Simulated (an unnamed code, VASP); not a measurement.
Two plane-wave programs on CuO

INCAR

```
  PREC = Accurate
  ENCUT = 1340
  EDIFF = 1E-6
  ISMEAR = -1
  SIGMA = 0.05
  LREAL = False
  LASPH = True
  NELM = 120
  ALGO = Normal
  ISIF = 2
  LWAVE = False
  LCHARG = False
  GGA = RE
  NBANDS = 33
  GGA_COMPAT = False
```

KPOINTS

```
regular mesh
0
Gamma
  6 6 3
```

POSCAR

```
CuO
1.0
    2.3446497600     -1.7133998200      0.0000000000
    2.3446497600      1.7133998200      0.0000000000
   -0.8605499100      0.0000000000      5.0594394800
Cu O
2 2
Direct
    0.0032000000      0.4968000000      0.0000000000
    0.4968000000      0.0032000000      0.5000000000
    0.5714000000      0.4056000000      0.2537000000
    0.4056000000      0.5714000000      0.7537000000
```

File input.yaml:

```yaml
crystal:
  lattice:
    - [2.34464976, -1.71339982, 0.0]
    - [2.34464976, 1.71339982, 0.0]
    - [-0.86054991, 0.0, 5.05943948]
  atoms:
    - { symbol: Cu, position: [0.0032, 0.4968, 0.0] }
    - { symbol: Cu, position: [0.4968, 0.0032, 0.5] }
    - { symbol: O, position: [0.5714, 0.4056, 0.2537] }
    - { symbol: O, position: [0.4056, 0.5714, 0.7537] }
hamiltonian:
  xc: revpbe
  pseudopotentials: { kind: paw }
kpoints:
  mp_grid: { grid: [6, 6, 3] }
  band_path:
    path:
      - [[0.0, 0.0, 0.0], [-0.5, -0.5, 0.0], [-0.5249461988, -0.5249461988, 0.3256423996], [-0.5, -0.5, 0.5], [-0.6336779992, -0.3663220008, 0.5]]
      - [[-0.3663220008, 0.3663220008, 0.5], [0.0, 0.0, 0.5], [-0.4750538012, -0.4750538012, 0.6743576004]]
      - [[-0.5, -0.5, 0.0], [-0.612631459, -0.387368541, 0.0]]
      - [[-0.387368541, 0.387368541, 0.0], [0.0, 0.0, 0.0], [-0.5, 0.0, 0.0]]
      - [[-0.5, 0.0, 0.5], [0.0, 0.0, 0.0]]
    npoints: 14
scf:
  occupations: { method: fermi_dirac, width: 0.05 }
  n_extra_bands: 10
output:
  forces: true
  stress: true
  eigenvalues: true
  fatbands: true
  write_density: true
  write_potential: true
  elf: true
  volumetric_format: npy
```

Alike in both runs: functional revPBE; k mesh 6 × 6 × 3; occupations fermi-dirac, width 0.05 eV; no spin polarisation.

|  | VASP | unnamed code |
| --- | --- | --- |
| version | VASP 6.6.1 | unnamed code |
| potentials or method | VASP PAW PBE potentials, release 64 (Cu_sv_GW, O_h) | unnamed-code PAW |
| plane-wave cutoff (eV) | 1340 | 420 |
| valence electrons in the cell | 50 | 50 |
| task | single point | band structure |

|  | VASP | unnamed code | unnamed code less VASP |
| --- | --- | --- | --- |
| gap on the k mesh at the Fermi level (eV) | none | none | - |
| pressure (GPa) | 9.5 | 9.8 | +0.27 |
| traceless stress, the component that is largest in VASP (GPa) | -2.07 | -2.05 | +0.020 |
| rms of the force components (eV/Å) | 0.425 | 0.425 | 0.0000 |

VASP's potentials were made for PBE, not for revPBE. Atom by atom the forces differ by 0.001 eV/Å (rms over components). A gap of «none» marks a metal or a gap that the smearing closes. The functional is the same, so the differences come from potentials, cutoffs and numerics.

The k mesh is coarse, so the values compare programs but aren't converged.

Time and hardware:

|  | VASP | unnamed code |
| --- | --- | --- |
| wall time | not given | 11 s |
| run on | 1 core | 2 threads |
| processor | Intel Xeon 6975P-C (Granite Rapids) | Arm Neoverse V1 |
| launch command | `mpirun -np 1 vasp_std > vasp.out` | `dft run input.yaml --threads 2 --pin off --max-ram 5632MiB --backend cpu --events-out ev --progress --plain --runs-dir out` |

Each time is that of a single run on a shared host, so it is rough. A run may also have computed things that aren't shown. The unnamed code was a development build. These times show the scale of the cost.
